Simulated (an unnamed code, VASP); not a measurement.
**SrTiO3: VASP beside the unnamed code**

The input INCAR:

```
SYSTEM = SrTiO3
PREC = Accurate
ENCUT = 520
EDIFF = 1E-7
ISMEAR = 0
SIGMA = 0.05
LREAL = .FALSE.
LASPH = .TRUE.
NELM = 60
ALGO = Normal
ISIF = 2
LWAVE = .FALSE.
LCHARG = .FALSE.
GGA = PE
NBANDS = 28
```

Contents of KPOINTS:

```
regular mesh
0
G
  8 8 8
  0 0 0
```

File POSCAR:

```
SrTiO3
1.0
    3.9364094381      0.0000000000      0.0000000000
    0.0000000000      3.9364094381      0.0000000000
    0.0000000000      0.0000000000      3.9364094381
Sr Ti O
1 1 3
Direct
   -0.0119905429      0.0000000000      0.0000000000
    0.5146326242      0.5000000000      0.5000000000
    0.0050821413      0.5000000000      0.5000000000
    0.5084030993      0.0000000000      0.5000000000
    0.5084030993      0.5000000000      0.0000000000
```

Input for the unnamed code:

```yaml
crystal:
  lattice:
    - [3.9364094381, 0.0, 0.0]
    - [0.0, 3.9364094381, 0.0]
    - [0.0, 0.0, 3.9364094381]
  atoms:
    - { symbol: Sr, position: [-0.0119905429, 0.0, 0.0] }
    - { symbol: Ti, position: [0.5146326242, 0.5, 0.5] }
    - { symbol: O, position: [0.0050821413, 0.5, 0.5] }
    - { symbol: O, position: [0.5084030993, 0.0, 0.5] }
    - { symbol: O, position: [0.5084030993, 0.5, 0.0] }
basis:
  ecutwfc: 520.0
kpoints:
  mp_grid: { grid: [8, 8, 8] }
hamiltonian:
  xc: pbe
  pseudopotentials: { kind: paw, paw: { folder: soft_1 } }
scf:
  occupations: { method: gaussian, width: 0.05 }
output:
  forces: true
  stress: true
  eigenvalues: true
```

Change from the starting cell: mode 1 frozen in at +0.000 Å and mode 7 at -0.058 Å (largest displacements).

Alike in both runs: task single point; functional PBE; k mesh 8 × 8 × 8; occupations gaussian, width 0.05 eV; no spin polarisation.

```csv
,VASP,unnamed code
version,VASP 6.6.1,unnamed code
potentials or method,"VASP PAW PBE potentials, release 64 (Sr_sv, Ti_sv, O)","scalar-relativistic, plane waves, PAW"
plane-wave cutoff (eV),520,520
valence electrons in the cell,40,40
```

```tsv
	VASP	unnamed code	unnamed code less VASP
gap on the k mesh at the Fermi level (eV)	1.82	1.85	+0.034
least direct gap on the mesh (eV)	2.19	2.21	+0.018
pressure (GPa)	0.9	0.3	-0.61
traceless stress, the component that is largest in VASP (GPa)	0.09	0.08	-0.006
rms of the force components (eV/Å)	0.106	0.100	-0.0057
```

Atom by atom the forces differ by 0.008 eV/Å (rms over components).

Run times:

|  | VASP | unnamed code |
| --- | --- | --- |
| wall time | not given | 15 s |
| run on | 1 core | 2 threads |
| processor | Intel Xeon Platinum 8488C (Sapphire Rapids) | Arm Neoverse N1 |
| launch command | `mpirun -np 1 vasp_std > vasp.out` | `dft run input.yaml --threads 2 --pin off --max-ram 4096MiB --backend cpu --events-out ev --progress --plain --runs-dir out` |

Each run was timed once on a host shared with other jobs, which can slow it. A run may also have computed things that aren't shown. The unnamed code was a development build.
